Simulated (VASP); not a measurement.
# CdO (Fm-3m) in VASP: single point with LDA

Aim: the single point of CdO with LDA.

Program: VASP 6.6.1. These are calculated values, not measurements. Logs are shortened: lines on timing, memory, paths and dates and some standing lists are left out, and cuts for length are marked.

**1. The cell of the first run**

The structure is cubic, space group Fm-3m (No. 225). The conventional cell has a = 4.699 Å, b = 4.699 Å, c = 4.699 Å, α = 90.00°, β = 90.00°, γ = 90.00°. Within 3.1 Å of Cd (site symmetry m-3m) lie 6 O at 2.35 Å. Within 3.1 Å of O (site symmetry m-3m) lie 6 Cd at 2.35 Å.

**2. Single point, LDA**

INCAR reads:

```
SYSTEM = CdO
PREC = Accurate ; ENCUT = 700
EDIFF = 1E-6 ; ISMEAR = -1
SIGMA = 0.1 ; LREAL = .False.
LASPH = .True. ; NELM = 120
ALGO = Normal ; ISIF = 2
LWAVE = .False. ; LCHARG = .False.
GGA = CA ; NBANDS = 20
GGA_COMPAT = .False.
```

KPOINTS reads:

```
Automatic mesh
0
Gamma
  6 6 6
  0 0 0
```

POSCAR reads:

```
CdO
1.0
    3.3226950000      0.0000000000      0.0000000000
    1.6613475000      2.8775382790      0.0000000000
    1.6613475000      0.9591794263      2.7129691070
Cd O
1 1
Direct
    0.0000000000      0.0000000000      0.0000000000
    0.5000000000      0.5000000000      0.5000000000
```

Potentials or basis: VASP PAW LDA potentials, release 64 (Cd_sv_GW, O).

The run is started by

```console
$ cat potpaw_LDA.64/Cd_sv_GW/POTCAR potpaw_LDA.64/O/POTCAR > POTCAR
$ mpirun -np 1 vasp_std > vasp.out
```

OUTCAR:

```text
SYSTEM = CdO
   PREC = Accurate
   ENCUT = 700
   EDIFF = 1E-6
   ISMEAR = -1
   LREAL = .False.
   LASPH = .True.
   NELM = 120
   ISIF = 2
   GGA = CA

 ion  position               nearest neighbor table
   1  0.000  0.000  0.000-
   2  0.500  0.500  0.500-

  LATTYP: Found a face centered cubic cell.
 ALAT       =     4.6990003326

  Lattice vectors:

 A1 = (   3.3226950000,   0.0000000000,   0.0000000000)
 A2 = (   1.6613475000,   2.8775382790,   0.0000000000)
 A3 = (   1.6613475000,   0.9591794263,   2.7129691070)

Analysis of symmetry for initial positions (statically):
=====================================================================
 Subroutine PRICEL returns:
 Original cell was already a primitive cell.

 Routine SETGRP: Setting up the symmetry group for a
 face centered cubic supercell.

 Subroutine GETGRP returns: Found 48 space group operations
 (whereof 48 operations were pure point group operations)
 out of a pool of 48 trial point group operations.

The static configuration has the point symmetry O_h .

Analysis of symmetry for dynamics (positions and initial velocities):
=====================================================================
 Subroutine PRICEL returns:
 Original cell was already a primitive cell.

 Routine SETGRP: Setting up the symmetry group for a
 face centered cubic supercell.

 Subroutine GETGRP returns: Found 48 space group operations
 (whereof 48 operations were pure point group operations)
 out of a pool of 48 trial point group operations.

The dynamic configuration has the point symmetry O_h .

 Subroutine INISYM returns: Found 48 space group operations
 (whereof 48 operations are pure point group operations),
 and found     1 'primitive' translations

----------------------------------------------------------------------------------------

                                     Primitive cell

  volume of cell :      25.9392

  direct lattice vectors                    reciprocal lattice vectors
     3.322695000  0.000000000  0.000000000     0.300960515 -0.173759635 -0.122866616
     1.661347500  2.877538279  0.000000000     0.000000000  0.347519269 -0.122866616
     1.661347500  0.959179426  2.712969107     0.000000000  0.000000000  0.368599848

  length of vectors
     3.322695000  3.322695000  3.322695000     0.368599848  0.368599848  0.368599848

  position of ions in fractional coordinates (direct lattice)
     0.000000000  0.000000000  0.000000000
     0.500000000  0.500000000  0.500000000

  ion indices of the primitive-cell ions
   primitive index   ion index
                 1           1
                 2           2

----------------------------------------------------------------------------------------

 KPOINTS: Automatic mesh

Automatic generation of k-mesh.
 Grid dimensions read from file:
 generate k-points for:    6    6    6

 Generating k-lattice:

  Cartesian coordinates                     Fractional coordinates (reciprocal lattice)
     0.050160086 -0.028959939 -0.020477769     0.166666667  0.000000000  0.000000000
     0.000000000  0.057919878 -0.020477769     0.000000000  0.166666667  0.000000000
     0.000000000  0.000000000  0.061433308     0.000000000  0.000000000  0.166666667

  Length of vectors
     0.061433308  0.061433308  0.061433308

  Shift w.r.t. Gamma in fractional coordinates (k-lattice)
     0.000000000  0.000000000  0.000000000

 Subroutine IBZKPT returns following result:
 ===========================================

 Found     16 irreducible k-points:

 Following reciprocal coordinates:
            Coordinates               Weight
  0.000000  0.000000  0.000000      1.000000
  0.166667  0.000000  0.000000      8.000000
  0.333333 -0.000000  0.000000      8.000000
  0.500000  0.000000  0.000000      4.000000
  0.166667  0.166667  0.000000      6.000000
  0.333333  0.166667  0.000000     24.000000
[... 8 lines left out ...]
 -0.333333  0.333333  0.166667     24.000000
 -0.333333  0.500000  0.166667     12.000000
   k-points           NKPTS =     16   k-points in BZ     NKDIM =     16   number of bands    NBANDS=     20
   number of dos      NEDOS =    301   number of ions     NIONS =      2
   total plane-waves  NPLWV =  27000
   dimension x,y,z NGX =    30 NGY =   30 NGZ =   30
   dimension x,y,z NGXF=    60 NGYF=   60 NGZF=   60
   ions per type =               1   1
   NGX,Y,Z   is equivalent  to a cutoff of  15.01, 15.01, 15.01 a.u.
   NGXF,Y,Z  is equivalent  to a cutoff of  30.02, 30.02, 30.02 a.u.
 SYSTEM =  CdO
   PREC   = accura    normal or accurate (medium, high low for compatibility)
   ISTART =      0    job   : 0-new  1-cont  2-samecut
   ICHARG =      2    charge: 1-file 2-atom 10-const
   ISPIN  =      1    spin polarized calculation?
   LNONCOLLINEAR =      F non collinear calculations
   LSORBIT =      F    spin-orbit coupling
   LASPH  =      T    aspherical Exc in radial PAW
   ENCUT  =  700.0 eV  51.45 Ry    7.17 a.u.   7.17  7.17  7.17*2*pi/ulx,y,z
   NELM   =    120;   NELMIN=  2; NELMDL= -5     # of ELM steps
   EDIFF  = 0.1E-05   stopping-criterion for ELM
   LREAL  =      F    real-space projection
   EDIFFG = 0.1E-04   stopping-criterion for IOM
   NSW    =      0    number of steps for IOM
   IBRION =     -1    ionic relax: 0-MD 1-quasi-New 2-CG
   NFREE  =      0    steps in history (QN), initial steepest desc. (CG)
   ISIF   =      2    stress and relaxation
   ISYM   =      2    0-nonsym 1-usesym 2-fastsym
   POTIM  = 0.5000    time-step for ionic-motion
   TEBEG  =    0.0;   TEEND  =   0.0 temperature during run
   PSTRESS=    0.0 pullay stress
   NELECT =      26.0000    total number of electrons
   NUPDOWN=      -1.0000    fix difference up-down
   EMIN   =  10.00;   EMAX   =-10.00  energy-range for DOS
   EFERMI =   0.00;   METHOD = LEGACY
   ISMEAR =    -1;   SIGMA  =   0.10  broadening in eV -4-tet -1-fermi 0-gaus
   EFERMI_NEDOS =   21; number of points for ismear=-14 and -15
   IALGO  =     38    algorithm
   IMIX   =      4    mixing-type and parameters
     AMIX     =   0.40;   BMIX     =  1.00
     AMIX_MAG =   1.60;   BMIX_MAG =  1.00
  volume/ion in A,a.u.               =      12.97        87.52
  Fermi-wavevector in a.u.,A,eV,Ry     =   1.638377  3.096083 36.521829  2.684279
  Thomas-Fermi vector in A             =   2.729360
   LORBIT       =      0    0 simple, 1 ext, 2 COOP (PROOUT), +10 PAW based schemes
   GGA     = CA    functional components
   LHFCALC =     F    Hartree Fock is set to
   AEXX    =    0.0000 exact exchange contribution
   IVDW    =     0    specifies the selected vdW correction
   LEPSILON=     F    determine dielectric tensor
   LRPA    =     F    only Hartree local field effects (RPA)
 non-spin polarized calculation
  energy-cutoff  :      700.00
  volume of cell :       25.94
 maximum number of plane-waves:      1113
 NGX is ok and might be reduce to    30

 number of electron      25.9999995 magnetization

 Free energy of the ion-electron system (eV)
  ---------------------------------------------------
  ext. energy  EPLUGINS =         0.00000000
  ---------------------------------------------------
  free energy    TOTEN  =        -9.40820797 eV

  energy without entropy =       -9.40392995  energy(sigma->0) =       -9.40606896

 E-fermi :   4.9335     XC(G=0): -12.4492

 val. band max:        4.6407334590   @ k =   0.5000   0.0000   0.0000
 cond. band min:       6.0910343736   @ k =   0.1667   0.0000   0.0000
 fundamental gap:      1.4503009147
 Fermi energy:         4.9335307023

 k-point     1 :       0.0000    0.0000    0.0000
  band No.  band energies     occupation
      1     -95.1331      2.00000
      2     -56.5344      2.00000
      3     -56.5344      2.00000
      4     -56.5344      2.00000
      5     -12.4749      2.00000
      6      -2.0297      2.00000
[... 12 lines left out ...]
     19      22.5482      0.00000
     20      22.5482      0.00000

 k-point     2 :       0.1667    0.0000    0.0000
  band No.  band energies     occupation
      1     -95.1329      2.00000
      2     -56.5388      2.00000
      3     -56.5351      2.00000
      4     -56.5351      2.00000
      5     -12.2800      2.00000
      6      -2.1651      2.00000
[... 12 lines left out ...]
     19      23.2709      0.00000
     20      23.2709      0.00000

 k-point     3 :       0.3333   -0.0000    0.0000
  band No.  band energies     occupation
      1     -95.1324      2.00000
      2     -56.5474      2.00000
      3     -56.5364      2.00000
      4     -56.5364      2.00000
      5     -11.8564      2.00000
      6      -2.6799      2.00000
[... 12 lines left out ...]
     19      24.7662      0.00000
     20      24.7662      0.00000

 k-point     4 :       0.5000    0.0000    0.0000
  band No.  band energies     occupation
      1     -95.1321      2.00000
      2     -56.5518      2.00000
      3     -56.5371      2.00000
      4     -56.5371      2.00000
      5     -11.6233      2.00000
      6      -3.0490      2.00000
[... 12 lines left out ...]
     19      25.1049      0.00000
     20      26.4648      0.00000

 k-point     5 :       0.1667    0.1667    0.0000
  band No.  band energies     occupation
      1     -95.1328      2.00000
      2     -56.5385      2.00000
      3     -56.5362      2.00000
      4     -56.5362      2.00000
      5     -12.2364      2.00000
      6      -2.2308      2.00000
[... 12 lines left out ...]
     19      24.6230      0.00000
     20      26.5453      0.00000
[... 169 lines left out ...]
      6      -2.5052      2.00000
[... 12 lines left out ...]
     19      27.6584      0.00000
     20      28.7502      0.00000

 k-point    14 :       0.5000    0.3333    0.1667
  band No.  band energies     occupation
      1     -95.1320      2.00000
      2     -56.5474      2.00000
      3     -56.5418      2.00000
      4     -56.5387      2.00000
      5     -11.7552      2.00000
      6      -2.4205      2.00000
[... 12 lines left out ...]
     19      25.2792      0.00000
     20      27.7580      0.00000

 k-point    15 :      -0.3333    0.3333    0.1667
  band No.  band energies     occupation
      1     -95.1318      2.00000
      2     -56.5481      2.00000
      3     -56.5438      2.00000
      4     -56.5397      2.00000
      5     -11.6635      2.00000
      6      -2.4939      2.00000
[... 12 lines left out ...]
     19      23.3668      0.00000
     20      28.5362      0.00000

 k-point    16 :      -0.3333    0.5000    0.1667
  band No.  band energies     occupation
      1     -95.1318      2.00000
      2     -56.5484      2.00000
      3     -56.5437      2.00000
      4     -56.5414      2.00000
      5     -11.7052      2.00000
      6      -2.3702      2.00000
[... 12 lines left out ...]
     19      25.1822      0.00000
     20      28.7437      0.00000

------------------------ aborting loop because EDIFF is reached ----------------------------------------

  FORCE on cell =-STRESS in cart. coord.  units (eV):
  Direction    XX          YY          ZZ          XY          YZ          ZX
  --------------------------------------------------------------------------------------
  -------------------------------------------------------------------------------------
  Total       -0.9628991     -0.9628991     -0.9628991     -0.0000000      0.0000000     -0.0000000
  in kB      -59.4750652    -59.4750652    -59.4750652     -0.0000000      0.0000000     -0.0000000
  external PRESSURE =     -59.4750652 kB  Pullay stress =       0.0000000 kB

 VOLUME and BASIS-vectors are now :
 -----------------------------------------------------------------------------
  energy-cutoff  :      700.00
  volume of cell :       25.94
      direct lattice vectors                 reciprocal lattice vectors
     3.322695000  0.000000000  0.000000000     0.300960515 -0.173759635 -0.122866616
     1.661347500  2.877538279  0.000000000     0.000000000  0.347519269 -0.122866616
     1.661347500  0.959179426  2.712969107     0.000000000  0.000000000  0.368599848

 POSITION                                       TOTAL-FORCE (eV/Angst)
 -----------------------------------------------------------------------------------
      0.00000      0.00000      0.00000         0.000000     -0.000000      0.000000
      3.32269      1.91836      1.35648        -0.000000      0.000000      0.000000
 -----------------------------------------------------------------------------------
    total drift:                                0.000000      0.000000     -0.000000

  FREE ENERGIE OF THE ION-ELECTRON SYSTEM (eV)
  ---------------------------------------------------
  free  energy   TOTEN  =        -9.4082079729 eV

  energy  without entropy=       -9.4039299523  energy(sigma->0) =       -9.40606896
```

Run time: 14 s. Hardware: 1 thread of Intel Xeon Platinum 8488C (Sapphire Rapids), shared host; peak memory 0.15 GiB.

What came out:

| Item | Value |
| --- | --- |
| Free energy | -9.4082 eV |
| Pressure | -5.9 GPa |
| Band gap on the k mesh | zero (bands 13 and 14 overlap by 0.50 eV) |

Levels at points of the mesh, in eV from the Fermi level:
| k point | band 11 | band 12 | band 13 | band 14 | band 15 | band 16 |
| --- | --- | --- | --- | --- | --- | --- |
| (0.00, 0.00, 0.00) | -1.70 | -1.70 | -1.70 | -0.79 | 14.05 | 16.59 |
| (0.50, 0.00, 0.00) | -4.14 | -0.29 | -0.29 | 3.98 | 6.88 | 11.33 |
| (0.50, 0.50, 0.00) | -4.71 | -2.68 | -2.68 | 3.39 | 8.06 | 10.82 |

Caveat: the k points lie up to 0.39 Å⁻¹ apart; semilocal functionals underestimate gaps, and a narrow one can read as zero.

The gap in the log of VASP goes by the Fermi energy; the results here count the filled bands.